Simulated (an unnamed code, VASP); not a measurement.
# Two plane-wave programs on HfZrSe3

```xyz
5
Lattice="3.3297 1.9224 3.4182 -3.3297 1.9224 3.4182 0.0000 -3.8448 3.4182" Properties=species:S:1:pos:R:3 pbc="T T T"
Zr    0.0000    0.0000    5.1272
Hf    0.0000    0.0000    0.0000
Se   -1.2951    2.2432    5.1272
Se   -1.2951   -2.2432    5.1272
Se    2.5902    0.0000    5.1272
```

Change from the starting cell: species swapped into the NaNO3 type (R32, No. 155).

Alike in both runs: functional PBE; k mesh 3 × 3 × 3; occupations gaussian, width 0.15 eV; no spin polarisation.

The unnamed code relaxed the structure, and its values are those at the end. VASP's run is a single point on that final structure, the one shown.

|  | VASP | unnamed code |
| --- | --- | --- |
| version | VASP 6.6.1 | unnamed code |
| potentials or method | VASP PAW PBE potentials, release 64 (Zr_sv, Hf_pv, Se), cutoff 500 eV | scalar-relativistic, plane waves, PAW |
| valence electrons in the cell | 40 | 86 |

The unnamed code gave:

| Quantity | Value |
| --- | --- |
| gap on the k mesh at the Fermi level (eV) | none |
| pressure (GPa) | 0.3 |
| rms of the force components (eV/Å) | 0.006 |

**Question.** Which values does VASP return?

**Answer.** gap on the k mesh at the Fermi level (eV): none; pressure (GPa): 0.2; rms of the force components (eV/Å): 0.005.

A gap of «none» marks a metal or a gap that the smearing closes. VASP's potentials hold 40 valence electrons a cell and the unnamed code's 86, so a difference there can come from the potentials and not from the codes.

The k mesh is coarse, so the values compare programs but aren't converged. Spin-orbit coupling is off throughout.

Time and hardware:

- unnamed code: 65 s of wall time on 1 thread of an Intel Xeon Platinum 8259CL (Skylake/Cascade Lake), started by `dft run input.yaml --threads 1 --pin off --max-ram 2560MiB --backend cpu --events-out ev --progress --plain --runs-dir out`.

Each time is that of a single run on a host shared with other jobs, which can slow it. The unnamed code's time covers its whole relaxation, of 9 steps. The unnamed code was a development build. These times show the scale of the cost.
